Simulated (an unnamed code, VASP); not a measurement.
**H in VASP and in the unnamed code**

```
H
1.0
     2.01500    0.00000    0.00000
    -1.00750    1.74504    0.00000
     0.00000    0.00000    3.23700
H
2
Direct
  0.33333 0.66667 0.25000
  0.66667 0.33333 0.75000
```

Alike in both runs: task relaxation of cell and atoms; functional LDA; k mesh 14 × 14 × 8; occupations fermi-dirac, width 0.02 eV; no spin polarisation.

|  | VASP | unnamed code |
| --- | --- | --- |
| version | VASP 6.6.1 | unnamed code |
| potentials or method | VASP PAW LDA potentials, release 64 (H_h) | PAW with the unnamed code's default frozen-core files, scalar-relativistic |
| plane-wave cutoff (eV) | 1230 | 420 |
| valence electrons in the cell | 2 | 2 |

|  | VASP | unnamed code | unnamed code less VASP |
| --- | --- | --- | --- |
| relaxed volume (Å³/atom) | 2.91 | 2.99 | +0.078 |
| relaxed length of the cell vector where the two differ most in proportion (Å) | 2.462 | 2.024 | -0.4379 |

LDA's correlation is that of Perdew and Zunger in VASP and of Perdew and Wang (1992) in the unnamed code. One of these differences is far larger than is usual between the two programs; its cause wasn't traced.

Noted on VASP's run: the volume moved by over 15 %.

Cost of the runs:

- unnamed code: 3.9 s of wall time on 1 thread of an Intel Xeon 6975P-C (Granite Rapids), started by `dft run input.yaml --threads 1 --pin off --max-ram 2048MiB --backend cpu --events-out ev --progress --plain --runs-dir out`.

Each run was timed once on a host shared with other jobs, which can slow it. The unnamed code's time covers its whole relaxation, of 16 steps. The unnamed code was a development build.
